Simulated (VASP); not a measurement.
# GaN (P3m1) in VASP: notebook

Runs on GaN. Level: r2SCAN. Tasks: single point.

Everything below comes from runs of VASP 6.6.1. Logs are shortened: lines on timing, memory, paths and dates and some standing lists are left out, and cuts for length are marked.

## 1. The cell of the first run

Symmetry: P3m1, No. 156, trigonal system. Conventional cell: a = 3.183 Å, b = 3.183 Å, c = 5.184 Å, α = 90.00°, β = 90.00°, γ = 120.00°. Within 2.4 Å of Ga (site symmetry 3m) lie 4 N at 1.79 to 2.02 Å. Within 2.5 Å of Ga (site symmetry 3m) lie 4 N at 1.89 to 2.11 Å. Within 2.4 Å of N (site symmetry 3m) lie 4 Ga at 1.79 to 1.89 Å. Within 2.7 Å of N (site symmetry 3m) lie 4 Ga at 2.02 to 2.11 Å.

## 2. Single point, r2SCAN (mode 6 (335.5 1/cm) frozen in, largest displacement +0.175 Å)

POSCAR reads:

```
GaN
1.0
    3.1830984299      0.0000000000      0.0000000000
   -1.5915492150      2.7566441030      0.0000000000
    0.0000000000      0.0000000000      5.1835962425
Ga N
2 2
Direct
    0.3333333333      0.6666666667      1.0328704501
    0.6666666667      0.3333333333      0.4653497591
    0.3333333333      0.6666666667      0.3789772820
    0.6666666667      0.3333333333      0.8728025088
```

INCAR.step1 reads:

```
SYSTEM = GaN
PREC = Accurate
ENCUT = 520
ISMEAR = 0
SIGMA = 0.05
LREAL = .FALSE.
LASPH = .TRUE.
NELM = 100
NBANDS = 26
GGA = PE
ALGO = Normal
EDIFF = 1E-4
LWAVE = .TRUE.
LCHARG = .FALSE.
```

INCAR.step2 reads:

```
SYSTEM = GaN
PREC = Accurate
ENCUT = 520
EDIFF = 1E-6
ISMEAR = 0
SIGMA = 0.05
LREAL = .FALSE.
LASPH = .TRUE.
NELM = 100
ALGO = Normal
ISIF = 2
LWAVE = .FALSE.
LCHARG = .TRUE.
METAGGA = R2SCAN
LMIXTAU = .TRUE.
LELF = .TRUE.
LVHAR = .TRUE.
NBANDS = 26
ISTART = 1
```

KPOINTS reads:

```
Automatic mesh
0
G
  12 12 6
  0 0 0
```

Potentials or basis: VASP PAW PBE potentials, release 64 (Ga_d, N).

Launch:

```sh
$ cat potpaw_PBE.64/Ga_d/POTCAR potpaw_PBE.64/N/POTCAR > POTCAR
$ cp INCAR.step1 INCAR
$ mpirun -np 1 vasp_std > vasp.out
$ cp INCAR.step2 INCAR
$ mpirun -np 1 vasp_std > vasp.out
```

OUTCAR:

```text
SYSTEM = GaN
   PREC = Accurate
   ENCUT = 520
   EDIFF = 1E-6
   ISMEAR = 0
   LREAL = .FALSE.
   LASPH = .TRUE.
   NELM = 100
   ISIF = 2
   METAGGA = R2SCAN
   ISTART = 1

 ion  position               nearest neighbor table
   1  0.333  0.667  0.033-   3 1.79   4 2.02   4 2.02   4 2.02   2 2.90   2 2.90   2 2.90
   2  0.667  0.333  0.465-   3 1.89   3 1.89   3 1.89   4 2.11   1 2.90   1 2.90   1 2.90
   3  0.333  0.667  0.379-   1 1.79   2 1.89   2 1.89   2 1.89
   4  0.667  0.333  0.873-   1 2.02   1 2.02   1 2.02   2 2.11

  LATTYP: Found a hexagonal cell.
 ALAT       =     3.1830984299
 C/A-ratio  =     1.6284750084

  Lattice vectors:

 A1 = (   3.1830984299,   0.0000000000,   0.0000000000)
 A2 = (  -1.5915492150,   2.7566441030,   0.0000000000)
 A3 = (   0.0000000000,   0.0000000000,   5.1835962425)

Analysis of symmetry for initial positions (statically):
=====================================================================
 Subroutine PRICEL returns:
 Original cell was already a primitive cell.

 Routine SETGRP: Setting up the symmetry group for a
 hexagonal supercell.

 Subroutine GETGRP returns: Found  6 space group operations
 (whereof  6 operations were pure point group operations)
 out of a pool of 24 trial point group operations.

The static configuration has the point symmetry C_3v.

Analysis of symmetry for dynamics (positions and initial velocities):
=====================================================================
 Subroutine PRICEL returns:
 Original cell was already a primitive cell.

 Routine SETGRP: Setting up the symmetry group for a
 hexagonal supercell.

 Subroutine GETGRP returns: Found  6 space group operations
 (whereof  6 operations were pure point group operations)
 out of a pool of 24 trial point group operations.

The dynamic configuration has the point symmetry C_3v.

 Subroutine INISYM returns: Found  6 space group operations
 (whereof  6 operations are pure point group operations),
 and found     1 'primitive' translations

----------------------------------------------------------------------------------------

                                     Primitive cell

  volume of cell :      45.4843

  direct lattice vectors                    reciprocal lattice vectors
     3.183098430  0.000000000  0.000000000     0.314159308  0.181379961  0.000000000
    -1.591549215  2.756644103  0.000000000     0.000000000  0.362759922  0.000000000
[... 83 lines left out ...]
   ISPIN  =      1    spin polarized calculation?
   LNONCOLLINEAR =      F non collinear calculations
   LSORBIT =      F    spin-orbit coupling
   LASPH  =      T    aspherical Exc in radial PAW
   ENCUT  =  520.0 eV  38.22 Ry    6.18 a.u.   5.92  5.92  9.64*2*pi/ulx,y,z
   NELM   =    100;   NELMIN=  2; NELMDL=  0     # of ELM steps
   EDIFF  = 0.1E-05   stopping-criterion for ELM
   LREAL  =      F    real-space projection
   EDIFFG = 0.1E-04   stopping-criterion for IOM
   NSW    =      0    number of steps for IOM
   IBRION =     -1    ionic relax: 0-MD 1-quasi-New 2-CG
   NFREE  =      0    steps in history (QN), initial steepest desc. (CG)
   ISIF   =      2    stress and relaxation
   ISYM   =      2    0-nonsym 1-usesym 2-fastsym
   POTIM  = 0.5000    time-step for ionic-motion
   TEBEG  =    0.0;   TEEND  =   0.0 temperature during run
   PSTRESS=    0.0 pullay stress
   NELECT =      36.0000    total number of electrons
   NUPDOWN=      -1.0000    fix difference up-down
   EMIN   =  10.00;   EMAX   =-10.00  energy-range for DOS
   EFERMI =   0.00;   METHOD = LEGACY
   ISMEAR =     0;   SIGMA  =   0.05  broadening in eV -4-tet -1-fermi 0-gaus
   EFERMI_NEDOS =   21; number of points for ismear=-14 and -15
   IALGO  =     38    algorithm
   IMIX   =      4    mixing-type and parameters
     AMIX     =   0.40;   BMIX     =  1.00
     AMIX_MAG =   1.60;   BMIX_MAG =  1.00
  volume/ion in A,a.u.               =      11.37        76.74
  Fermi-wavevector in a.u.,A,eV,Ry     =   1.514334  2.861676 31.200984  2.293208
  Thomas-Fermi vector in A             =   2.624005
   LORBIT       =      0    0 simple, 1 ext, 2 COOP (PROOUT), +10 PAW based schemes
   METAGGA = R2SCAN    functional components
   LHFCALC =     F    Hartree Fock is set to
   AEXX    =    0.0000 exact exchange contribution
   IVDW    =     0    specifies the selected vdW correction
   LEPSILON=     F    determine dielectric tensor
   LRPA    =     F    only Hartree local field effects (RPA)
 non-spin polarized calculation
 Gauss-broadening in eV      SIGMA  =   0.05
  energy-cutoff  :      520.00
  volume of cell :       45.48
 maximum number of plane-waves:      1248
   NGX = 11   NGY = 11   NGZ = 19

 number of electron      36.0000001 magnetization

 Free energy of the ion-electron system (eV)
  ---------------------------------------------------
  ext. energy  EPLUGINS =         0.00000000
  ---------------------------------------------------
  free energy    TOTEN  =       -42.91861437 eV

  energy without entropy =      -42.91861437  energy(sigma->0) =      -42.91861437

 E-fermi :   6.1270     XC(G=0): -12.6592

 val. band max:        5.8263858797   @ k =   0.0000   0.0000   0.0000
 cond. band min:       7.0577750606   @ k =   0.0000   0.0000   0.0000
 fundamental gap:      1.2313891809
 Fermi energy:         6.1269580932

 k-point     1 :       0.0000    0.0000    0.0000
  band No.  band energies     occupation
      1     -12.8055      2.00000
      2     -10.0604      2.00000
      3      -9.4531      2.00000
      4      -9.4530      2.00000
      5      -9.0586      2.00000
      6      -9.0586      2.00000
[... 685 lines left out ...]
     25      17.1732      0.00000
     26      17.2740      0.00000

 [... further k-points ...]
[... 5 lines left out ...]
  --------------------------------------------------------------------------------------
  -------------------------------------------------------------------------------------
  Total        1.2178046      1.2178046      2.2455405     -0.0000000     -0.0000000     -0.0000000
  in kB       42.8969341     42.8969341     79.0987357     -0.0000000     -0.0000000     -0.0000000
  external PRESSURE =      54.9642013 kB  Pullay stress =       0.0000000 kB

 VOLUME and BASIS-vectors are now :
 -----------------------------------------------------------------------------
  energy-cutoff  :      520.00
  volume of cell :       45.48
      direct lattice vectors                 reciprocal lattice vectors
     3.183098430  0.000000000  0.000000000     0.314159308  0.181379961  0.000000000
    -1.591549215  2.756644103  0.000000000     0.000000000  0.362759922  0.000000000
     0.000000000  0.000000000  5.183596243     0.000000000  0.000000000  0.192916260

 POSITION                                       TOTAL-FORCE (eV/Angst)
 -----------------------------------------------------------------------------------
     -0.00000      1.83776      0.17039         0.000000     -0.000000     -6.290282
      1.59155      0.91888      2.41219        -0.000000      0.000000      4.117750
     -0.00000      1.83776      1.96447         0.000000     -0.000000      1.269618
      1.59155      0.91888      4.52426        -0.000000     -0.000000      0.902915
 -----------------------------------------------------------------------------------
    total drift:                                0.000009     -0.000001      0.016934

  FREE ENERGIE OF THE ION-ELECTRON SYSTEM (eV)
  ---------------------------------------------------
  free  energy   TOTEN  =       -42.9186143683 eV

  energy  without entropy=      -42.9186143683  energy(sigma->0) =      -42.91861437
```

OSZICAR.step1:

```text
N       E                     dE             d eps       ncg     rms          rms(c)
DAV:   1     0.277361203804E+03    0.27736E+03   -0.17761E+04  5788   0.259E+03
DAV:   2     0.826328179094E+01   -0.26910E+03   -0.25419E+03  5584   0.487E+02
DAV:   3    -0.264055266896E+02   -0.34669E+02   -0.34167E+02  6164   0.143E+02
DAV:   4    -0.275673396356E+02   -0.11618E+01   -0.11571E+01  6010   0.281E+01
DAV:   5    -0.275938805505E+02   -0.26541E-01   -0.26505E-01  6462   0.407E+00    0.111E+01
DAV:   6    -0.233772097312E+02    0.42167E+01   -0.11142E+01  8448   0.546E+01    0.321E+00
DAV:   7    -0.234585514564E+02   -0.81342E-01   -0.15812E+00  5616   0.123E+01    0.273E+00
DAV:   8    -0.234362428116E+02    0.22309E-01   -0.11566E-01  7064   0.459E+00    0.107E+00
DAV:   9    -0.234340273721E+02    0.22154E-02   -0.29914E-02  7766   0.378E+00    0.416E-01
DAV:  10    -0.234335054379E+02    0.52193E-03   -0.66754E-03  6240   0.104E+00    0.176E-01
DAV:  11    -0.234338290789E+02   -0.32364E-03   -0.16092E-03  6740   0.431E-01    0.735E-02
DAV:  12    -0.234338310482E+02   -0.19693E-05   -0.10985E-04  3902   0.150E-01
   1 F= -.23433831E+02 E0= -.23433831E+02  d E =-.563224E-14
```

Wall time 5 min (1 thread of Intel Xeon 6975P-C, shared host); peak memory 0.24 GiB.

What came out:

```yaml
Free_energy: -42.9186 eV
Pressure: 5.5 GPa
Largest_force: 6.290 eV/Å
Band_gap_on_the_k_mesh: 1.23 eV, direct
```

Forces in eV/Å, atoms in the order of the input:
```
Ga   0.000  0.000 -6.290
Ga   0.000  0.000  4.118
N    0.000  0.000  1.270
N    0.000  0.000  0.903
```

Levels at points of the mesh, in eV from the valence-band top:
| k point | band 14 | band 15 | band 16 | band 17 | band 18 | band 19 | band 20 | band 21 | band 22 | band 23 |
| --- | --- | --- | --- | --- | --- | --- | --- | --- | --- | --- |
| (0.00, 0.00, 0.00) | -2.61 | -2.61 | -0.76 | 0.00 | 0.00 | 1.23 | 4.30 | 9.10 | 9.46 | 9.46 |
| (0.50, 0.00, 0.00) | -5.85 | -4.85 | -4.34 | -2.83 | -1.10 | 4.15 | 5.48 | 6.01 | 8.53 | 10.12 |
| (0.00, 0.00, 0.50) | -3.90 | -2.51 | -2.51 | -0.12 | -0.12 | 3.17 | 4.62 | 7.98 | 9.24 | 9.50 |
| (0.50, 0.00, 0.50) | -6.67 | -4.13 | -3.12 | -2.01 | -1.45 | 3.80 | 3.91 | 7.21 | 8.15 | 9.57 |

Caveat: the cell differs from its parent crystal (mode 6 (335.5 1/cm) frozen in, largest displacement +0.175 Å); the PAW data sets were made with another functional, which shifts forces and pressure a little.

## 3. Single point, r2SCAN (mode 6 (335.5 1/cm) frozen in, largest displacement +0.125 Å)

POSCAR reads:

```
GaN
1.0
    3.1830984299      0.0000000000      0.0000000000
   -1.5915492150      2.7566441030      0.0000000000
    0.0000000000      0.0000000000      5.1835962425
Ga N
2 2
Direct
    0.3333333333      0.6666666667      1.0232246371
    0.6666666667      0.3333333333      0.4749955721
    0.3333333333      0.6666666667      0.3780951715
    0.6666666667      0.3333333333      0.8736846193
```

INCAR.step1 reads:

```
SYSTEM = GaN
PREC = Accurate ; ENCUT = 520
ISMEAR = 0 ; SIGMA = 0.05
LREAL = .False. ; LASPH = .True.
NELM = 60 ; NBANDS = 26
GGA = PE ; ALGO = Normal
EDIFF = 1E-4 ; LWAVE = .True.
LCHARG = .False.
```

INCAR.step2 reads:

```
SYSTEM = GaN
PREC = Accurate ; ENCUT = 520
EDIFF = 1E-6 ; ISMEAR = 0
SIGMA = 0.05 ; LREAL = .False.
LASPH = .True. ; NELM = 60
ALGO = Normal ; ISIF = 2
LWAVE = .False. ; LCHARG = .False.
METAGGA = R2SCAN ; LMIXTAU = .True.
NBANDS = 26 ; ISTART = 1
```

KPOINTS reads:

```
Automatic mesh
0
Gamma
  12 12 6
  0 0 0
```

Potentials or basis: VASP PAW PBE potentials, release 64 (Ga_d, N).

Launch:

```sh
$ cat potpaw_PBE.64/Ga_d/POTCAR potpaw_PBE.64/N/POTCAR > POTCAR
$ cp INCAR.step1 INCAR
$ mpirun -np 1 vasp_std > vasp.out
$ cp INCAR.step2 INCAR
$ mpirun -np 1 vasp_std > vasp.out
```

It took 4.9 min on 1 thread of Intel Xeon 6975P-C, shared host; peak memory 0.24 GiB.

It converged, with:

* Free energy: -43.3619 eV
* Pressure: 3.3 GPa
* Largest force: 4.251 eV/Å
* Band gap on the k mesh: 1.68 eV, direct

Forces in eV/Å, atoms in the order of the input:
```
Ga   0.000  0.000 -4.251
Ga   0.000  0.000  3.151
N    0.000  0.000  0.592
N    0.000  0.000  0.509
```

Stress tensor (GPa, compression positive):
```
2.73 0.00 0.00
0.00 2.73 0.00
0.00 0.00 4.53
```

Levels at points of the mesh, in eV from the valence-band top:
| k point | band 15 | band 16 | band 17 | band 18 | band 19 | band 20 | band 21 | band 22 |
| --- | --- | --- | --- | --- | --- | --- | --- | --- |
| (0.00, 0.00, 0.00) | -2.03 | -0.49 | 0.00 | 0.00 | 1.68 | 4.47 | 9.43 | 9.92 |
| (0.50, 0.00, 0.00) | -4.69 | -3.75 | -2.62 | -1.09 | 4.69 | 5.79 | 6.18 | 8.84 |
| (0.00, 0.00, 0.50) | -1.89 | -1.89 | -0.16 | -0.16 | 3.70 | 4.77 | 8.36 | 9.25 |
| (0.50, 0.00, 0.50) | -3.46 | -2.77 | -1.93 | -1.53 | 4.22 | 4.33 | 7.60 | 8.31 |

Caveat: the cell differs from its parent crystal (mode 6 (335.5 1/cm) frozen in, largest displacement +0.125 Å); the PAW data sets were made with another functional, which shifts forces and pressure a little.
